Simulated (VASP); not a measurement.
# Hf2N (F-43m) in VASP: a series of runs

Runs on Hf2N. Level: PBE-based screened hybrid. Tasks: single point.

Program: VASP 6.6.1. These are calculated values, not measurements. Logs are shortened: lines on timing, memory, paths and dates and some standing lists are left out, and cuts for length are marked.

**1. The cell of the first run**

The structure is cubic, space group F-43m (No. 216). Conventional cell: a = 6.173 Å, b = 6.173 Å, c = 6.173 Å, α = 90.00°, β = 90.00°, γ = 90.00°. Hf (site symmetry -43m) has 4 Hf at 2.67 Å and 6 N at 3.09 Å within 3.5 Å. Hf (site symmetry -43m) has 4 Hf at 2.67 Å and 4 N at 2.67 Å within 3.5 Å. N (site symmetry -43m) has 10 Hf at 2.67 to 3.09 Å within 3.5 Å.

**2. Single point, PBE-based screened hybrid**

File POSCAR:

```
Hf2N
1.0
    0.0000000000      3.0865200000      3.0865200000
    3.0865200000      0.0000000000      3.0865200000
    3.0865200000      3.0865200000      0.0000000000
Hf N
2 1
Direct
    0.2500000000      0.2500000000      0.2500000000
    0.0000000000      0.0000000000      0.0000000000
    0.7500000000      0.7500000000      0.7500000000
```

File INCAR.step1:

```
SYSTEM = Hf2N
  ALGO = Normal
  EDIFF = 1E-5
  ENCUT = 520
  GGA = PE
  ISIF = 2
  ISMEAR = -1
  LASPH = .True.
  LREAL = .False.
  LWAVE = .True.
  NBANDS = 20
  NELM = 60
  PREC = Accurate
  SIGMA = 0.05
```

File INCAR.step2:

```
SYSTEM = Hf2N
  AEXX = 0.2
  ALGO = Normal
  EDIFF = 1E-6
  ENCUT = 520
  GGA = PE
  HFSCREEN = 0.2
  ISIF = 2
  ISMEAR = -1
  ISTART = 1
  LASPH = .True.
  LCHARG = .True.
  LELF = .True.
  LHFCALC = .True.
  LREAL = .False.
  LVHAR = .True.
  LWAVE = .False.
  NBANDS = 20
  NELM = 60
  PREC = Accurate
  PRECFOCK = Normal
  SIGMA = 0.05
```

File KPOINTS:

```
k-points
0
Gamma
  4 4 4
  0 0 0
```

Potentials or basis: VASP PAW PBE potentials, release 64 (Hf_pv, N).

The run is started by

```console
> cat potpaw_PBE.64/Hf_pv/POTCAR potpaw_PBE.64/N/POTCAR > POTCAR
> cp INCAR.step1 INCAR
> mpirun -np 1 vasp_std > vasp.out
> cp INCAR.step2 INCAR
> mpirun -np 1 vasp_std > vasp.out
```

OUTCAR:

```text
SYSTEM = Hf2N
   AEXX = 0.2
   EDIFF = 1E-6
   ENCUT = 520
   GGA = PE
   HFSCREEN = 0.2
   ISIF = 2
   ISMEAR = -1
   ISTART = 1
   LASPH = .True.
   LHFCALC = .True.
   LREAL = .False.
   NELM = 60
   PREC = Accurate
   PRECFOCK = Normal

 ion  position               nearest neighbor table
   1  0.250  0.250  0.250-   2 2.67   2 2.67   2 2.67   2 2.67
   2  0.000  0.000  0.000-   3 2.67   3 2.67   3 2.67   1 2.67   3 2.67   1 2.67   1 2.67   1 2.67

   3  0.750  0.750  0.750-   2 2.67   2 2.67   2 2.67   2 2.67

  LATTYP: Found a face centered cubic cell.
 ALAT       =     6.1730400000

  Lattice vectors:

 A1 = (   0.0000000000,   3.0865200000,   3.0865200000)
 A2 = (   3.0865200000,   0.0000000000,   3.0865200000)
 A3 = (   3.0865200000,   3.0865200000,   0.0000000000)

Analysis of symmetry for initial positions (statically):
=====================================================================
 Subroutine PRICEL returns:
 Original cell was already a primitive cell.

 Routine SETGRP: Setting up the symmetry group for a
 face centered cubic supercell.

 Subroutine GETGRP returns: Found 24 space group operations
 (whereof 24 operations were pure point group operations)
 out of a pool of 48 trial point group operations.

The static configuration has the point symmetry T_d .

Analysis of symmetry for dynamics (positions and initial velocities):
=====================================================================
 Subroutine PRICEL returns:
 Original cell was already a primitive cell.

 Routine SETGRP: Setting up the symmetry group for a
 face centered cubic supercell.

 Subroutine GETGRP returns: Found 24 space group operations
 (whereof 24 operations were pure point group operations)
 out of a pool of 48 trial point group operations.

The dynamic configuration has the point symmetry T_d .

 Subroutine INISYM returns: Found 24 space group operations
 (whereof 24 operations are pure point group operations),
 and found     1 'primitive' translations

----------------------------------------------------------------------------------------

                                     Primitive cell

  volume of cell :      58.8081

  direct lattice vectors                    reciprocal lattice vectors
     0.000000000  3.086520000  3.086520000    -0.161994738  0.161994738  0.161994738
     3.086520000  0.000000000  3.086520000     0.161994738 -0.161994738  0.161994738
     3.086520000  3.086520000  0.000000000     0.161994738  0.161994738 -0.161994738

  length of vectors
     4.364998445  4.364998445  4.364998445     0.280583117  0.280583117  0.280583117

  position of ions in fractional coordinates (direct lattice)
     0.250000000  0.250000000  0.250000000
     0.000000000  0.000000000  0.000000000
     0.750000000  0.750000000  0.750000000

  ion indices of the primitive-cell ions
   primitive index   ion index
                 1           1
                 2           2
                 3           3

----------------------------------------------------------------------------------------

 KPOINTS: k-points

Automatic generation of k-mesh.
 Grid dimensions read from file:
 generate k-points for:    4    4    4

 Generating k-lattice:

  Cartesian coordinates                     Fractional coordinates (reciprocal lattice)
    -0.040498685  0.040498685  0.040498685     0.250000000  0.000000000  0.000000000
     0.040498685 -0.040498685  0.040498685     0.000000000  0.250000000  0.000000000
     0.040498685  0.040498685 -0.040498685     0.000000000  0.000000000  0.250000000

  Length of vectors
     0.070145779  0.070145779  0.070145779

  Shift w.r.t. Gamma in fractional coordinates (k-lattice)
     0.000000000  0.000000000  0.000000000

 Subroutine IBZKPT returns following result:
 ===========================================

 Found      8 irreducible k-points:

 Following reciprocal coordinates:
            Coordinates               Weight
  0.000000  0.000000  0.000000      1.000000
  0.250000  0.000000  0.000000      8.000000
  0.500000  0.000000  0.000000      4.000000
  0.250000  0.250000  0.000000      6.000000
  0.500000  0.250000  0.000000     24.000000
 -0.250000  0.250000  0.000000     12.000000
  0.500000  0.500000  0.000000      3.000000
 -0.250000  0.500000  0.250000      6.000000
   k-points           NKPTS =      8   k-points in BZ     NKDIM =     64   number of bands    NBANDS=     20
   number of dos      NEDOS =    301   number of ions     NIONS =      3
   total plane-waves  NPLWV =  32768
   dimension x,y,z NGX =    32 NGY =   32 NGZ =   32
   dimension x,y,z NGXF=    64 NGYF=   64 NGZF=   64
   ions per type =               2   1
   NGX,Y,Z   is equivalent  to a cutoff of  12.19, 12.19, 12.19 a.u.
   NGXF,Y,Z  is equivalent  to a cutoff of  24.38, 24.38, 24.38 a.u.
 SYSTEM =  Hf2N
   PREC   = accura    normal or accurate (medium, high low for compatibility)
   ISTART =      1    job   : 0-new  1-cont  2-samecut
   ICHARG =      0    charge: 1-file 2-atom 10-const
   ISPIN  =      1    spin polarized calculation?
   LNONCOLLINEAR =      F non collinear calculations
   LSORBIT =      F    spin-orbit coupling
   LASPH  =      T    aspherical Exc in radial PAW
   ENCUT  =  520.0 eV  38.22 Ry    6.18 a.u.   8.12  8.12  8.12*2*pi/ulx,y,z
   NELM   =     60;   NELMIN=  2; NELMDL=  0     # of ELM steps
   EDIFF  = 0.1E-05   stopping-criterion for ELM
   LREAL  =      F    real-space projection
   EDIFFG = 0.1E-04   stopping-criterion for IOM
   NSW    =      0    number of steps for IOM
   IBRION =     -1    ionic relax: 0-MD 1-quasi-New 2-CG
   NFREE  =      0    steps in history (QN), initial steepest desc. (CG)
   ISIF   =      2    stress and relaxation
   ISYM   =      3    0-nonsym 1-usesym 2-fastsym
   POTIM  = 0.5000    time-step for ionic-motion
   TEBEG  =    0.0;   TEEND  =   0.0 temperature during run
   PSTRESS=    0.0 pullay stress
   NELECT =      25.0000    total number of electrons
   NUPDOWN=      -1.0000    fix difference up-down
   EMIN   =  10.00;   EMAX   =-10.00  energy-range for DOS
   EFERMI =   0.00;   METHOD = LEGACY
   ISMEAR =    -1;   SIGMA  =   0.05  broadening in eV -4-tet -1-fermi 0-gaus
   EFERMI_NEDOS =   21; number of points for ismear=-14 and -15
   IALGO  =     38    algorithm
   IMIX   =      1    mixing-type and parameters
     AMIX     =   0.40;   BMIX     =  1.00
     AMIX_MAG =   1.60;   BMIX_MAG =  1.00
  volume/ion in A,a.u.               =      19.60       132.29
  Fermi-wavevector in a.u.,A,eV,Ry     =   1.230956  2.326169 20.616253  1.515252
  Thomas-Fermi vector in A             =   2.365784
   LORBIT       =      0    0 simple, 1 ext, 2 COOP (PROOUT), +10 PAW based schemes
   GGA     = PE    functional components
   LHFCALC =     T    Hartree Fock is set to
   PRECFOCK=normal    Normal, Fast or Accurate (Low or Medium for compatibility)
   ENCUT4O =  -1.0   cutoff for four orbital integrals eV
   NKREDX  =     1    reduce k-point grid by
   NKREDY  =     1    reduce k-point grid by
   NKREDZ  =     1    reduce k-point grid by
   AEXX    =    0.2000 exact exchange contribution
   HFSCREEN=    0.2000 screening length (either q_TF or 0.3 A-1)
   HFSCREENC=   0.2000 screening length for correlation (either q_TF or 0.3 A-1)
   ENCUTFOCK=  -1.0 apply spherical cutoff to Coloumb kernel
   IVDW    =     0    specifies the selected vdW correction
   LEPSILON=     F    determine dielectric tensor
   LRPA    =     F    only Hartree local field effects (RPA)
 non-spin polarized calculation
  energy-cutoff  :      520.00
  volume of cell :       58.81
 maximum number of plane-waves:      1604
  NGX = 28; NGY = 28; NGZ = 28

 number of electron      25.0000002 magnetization

 Free energy of the ion-electron system (eV)
  ---------------------------------------------------
  ext. energy  EPLUGINS =         0.00000000
  ---------------------------------------------------
  free energy    TOTEN  =       -24.67044558 eV

  energy without entropy =      -24.64002454  energy(sigma->0) =      -24.65523506

 E-fermi :   3.7791     XC(G=0):  -9.1678

 val. band max:        3.7729056389   @ k =  -0.2500   0.5000   0.2500
 cond. band min:       3.9736927082   @ k =   0.5000   0.2500   0.0000
 fundamental gap:      0.2007870692
 Fermi energy:         3.7790853269

 k-point     1 :       0.0000    0.0000    0.0000
  band No.  band energies     occupation
      1     -29.4247      2.00000
      2     -29.4247      2.00000
      3     -29.4247      2.00000
      4     -28.3951      2.00000
      5     -28.3951      2.00000
      6     -28.3951      2.00000
[... 12 lines left out ...]
     19       8.1483      0.00000
     20      10.9265      0.00000

 k-point     2 :       0.2500    0.0000    0.0000
  band No.  band energies     occupation
      1     -29.4836      2.00000
      2     -29.4836      2.00000
      3     -29.4331      2.00000
      4     -28.4055      2.00000
      5     -28.3304      2.00000
      6     -28.3304      2.00000
[... 12 lines left out ...]
     19       8.1821      0.00000
     20      10.5392      0.00000

 k-point     3 :       0.5000    0.0000    0.0000
  band No.  band energies     occupation
      1     -29.5359      2.00000
      2     -29.5359      2.00000
      3     -29.4459      2.00000
      4     -28.4099      2.00000
      5     -28.2720      2.00000
      6     -28.2720      2.00000
[... 12 lines left out ...]
     19       7.9645      0.00000
     20       9.8015      0.00000

 k-point     4 :       0.2500    0.2500    0.0000
  band No.  band energies     occupation
      1     -29.5484      2.00000
      2     -29.5484      2.00000
      3     -29.3043      2.00000
      4     -28.5481      2.00000
      5     -28.2600      2.00000
      6     -28.2600      2.00000
[... 12 lines left out ...]
     19       9.1712      0.00000
     20       9.2045      0.00000

 k-point     5 :       0.5000    0.2500    0.0000
  band No.  band energies     occupation
      1     -29.6467      2.00000
      2     -29.5958      2.00000
      3     -29.2166      2.00000
      4     -28.6360      2.00000
      5     -28.2070      2.00000
      6     -28.1715      2.00000
[... 12 lines left out ...]
     19       8.5933      0.00000
     20       9.9388      0.00000

 k-point     6 :      -0.2500    0.2500    0.0000
  band No.  band energies     occupation
      1     -29.6360      2.00000
      2     -29.5367      2.00000
      3     -29.2945      2.00000
      4     -28.5463      2.00000
      5     -28.2718      2.00000
      6     -28.1868      2.00000
[... 12 lines left out ...]
     19       8.5630      0.00000
     20       9.1837      0.00000

 k-point     7 :       0.5000    0.5000    0.0000
  band No.  band energies     occupation
      1     -29.6507      2.00000
      2     -29.6507      2.00000
      3     -29.0988      2.00000
      4     -28.7809      2.00000
      5     -28.1470      2.00000
      6     -28.1470      2.00000
[... 12 lines left out ...]
     19       9.3863      0.00000
     20       9.3863      0.00000

 k-point     8 :      -0.2500    0.5000    0.2500
  band No.  band energies     occupation
      1     -29.6589      2.00000
      2     -29.6573      2.00000
      3     -29.0851      2.00000
      4     -28.7640      2.00000
      5     -28.1566      2.00000
      6     -28.1526      2.00000
[... 12 lines left out ...]
     19       9.1517      0.00000
     20       9.9674      0.00000

------------------------ aborting loop because EDIFF is reached ----------------------------------------

  FORCE on cell =-STRESS in cart. coord.  units (eV):
  Direction    XX          YY          ZZ          XY          YZ          ZX
  --------------------------------------------------------------------------------------
  -------------------------------------------------------------------------------------
  Total       -0.8061323     -0.8061323     -0.8061323      0.0000000     -0.0000000     -0.0000000
  in kB      -21.9623918    -21.9623918    -21.9623918      0.0000000     -0.0000000     -0.0000000
  external PRESSURE =     -21.9623918 kB  Pullay stress =       0.0000000 kB

 VOLUME and BASIS-vectors are now :
 -----------------------------------------------------------------------------
  energy-cutoff  :      520.00
  volume of cell :       58.81
      direct lattice vectors                 reciprocal lattice vectors
     0.000000000  3.086520000  3.086520000    -0.161994738  0.161994738  0.161994738
     3.086520000  0.000000000  3.086520000     0.161994738 -0.161994738  0.161994738
     3.086520000  3.086520000  0.000000000     0.161994738  0.161994738 -0.161994738

 POSITION                                       TOTAL-FORCE (eV/Angst)
 -----------------------------------------------------------------------------------
      1.54326      1.54326      1.54326        -0.000000     -0.000000     -0.000000
      0.00000      0.00000      0.00000        -0.000000      0.000000      0.000000
      4.62978      4.62978      4.62978         0.000000     -0.000000     -0.000000
 -----------------------------------------------------------------------------------
    total drift:                                0.000003      0.000009     -0.000003

  FREE ENERGIE OF THE ION-ELECTRON SYSTEM (eV)
  ---------------------------------------------------
  free  energy   TOTEN  =       -24.6704455751 eV

  energy  without entropy=      -24.6400245354  energy(sigma->0) =      -24.65523506
```

Wall time 24 min (1 thread of Intel Xeon Platinum 8488C (Sapphire Rapids), shared host); peak memory 0.3 GiB.

Results:

```yaml
Free_energy: -24.6704 eV
Pressure: -2.2 GPa
```

Caveat: the k points lie up to 0.44 Å⁻¹ apart; the PAW data sets were made with another functional, which shifts forces and pressure a little; spin-orbit coupling is left out, which moves the levels of the heavy elements.

**3. Single point, PBE-based screened hybrid**

POSCAR is that of step 2.

File INCAR.step1:

```
  PREC = Accurate
  ENCUT = 520
  EDIFF = 1E-5
  ISMEAR = -1
  SIGMA = 0.05
  LREAL = F
  LASPH = T
  NELM = 80
  ALGO = Normal
  ISIF = 2
  LWAVE = T
  LCHARG = F
  GGA = PE
  NBANDS = 20
```

File INCAR.step2:

```
  PREC = Accurate
  ENCUT = 520
  EDIFF = 1E-7
  ISMEAR = -1
  SIGMA = 0.05
  LREAL = F
  LASPH = T
  NELM = 80
  ALGO = Normal
  ISIF = 2
  LWAVE = F
  LCHARG = F
  GGA = PE
  LHFCALC = T
  AEXX = 0.25
  HFSCREEN = 0.2
  PRECFOCK = Normal
  ISTART = 1
  NBANDS = 20
```

File KPOINTS:

```
Automatic mesh
0
Gamma
  4 4 4
```

Potentials or basis: VASP PAW PBE potentials, release 64 (Hf_pv, N).

The run is started by

```console
> cat potpaw_PBE.64/Hf_pv/POTCAR potpaw_PBE.64/N/POTCAR > POTCAR
> cp INCAR.step1 INCAR
> mpirun -np 1 vasp_std > vasp.out
> cp INCAR.step2 INCAR
> mpirun -np 1 vasp_std > vasp.out
```

Run time: 34 min. Hardware: 1 thread of Intel Xeon Platinum 8488C (Sapphire Rapids), shared host; peak memory 0.3 GiB.

It converged, with:

* Free energy: -25.3642 eV
* Pressure: -2.7 GPa

Levels at points of the mesh, in eV from the Fermi level:
| k point | band 10 | band 11 | band 12 | band 13 | band 14 | band 15 | band 16 | band 17 |
| --- | --- | --- | --- | --- | --- | --- | --- | --- |
| (0.00, 0.00, 0.00) | -3.56 | -3.56 | -0.97 | -0.97 | 0.75 | 0.75 | 0.75 | 4.47 |
| (0.50, 0.00, 0.00) | -4.07 | -0.36 | -0.23 | -0.23 | 1.44 | 1.88 | 2.25 | 2.25 |
| (0.50, 0.50, 0.00) | -3.19 | -2.12 | -1.54 | 0.46 | 0.46 | 1.18 | 2.28 | 2.54 |

Caveat: the k points lie up to 0.44 Å⁻¹ apart; the PAW data sets were made with another functional, which shifts forces and pressure a little; spin-orbit coupling is left out, which moves the levels of the heavy elements.
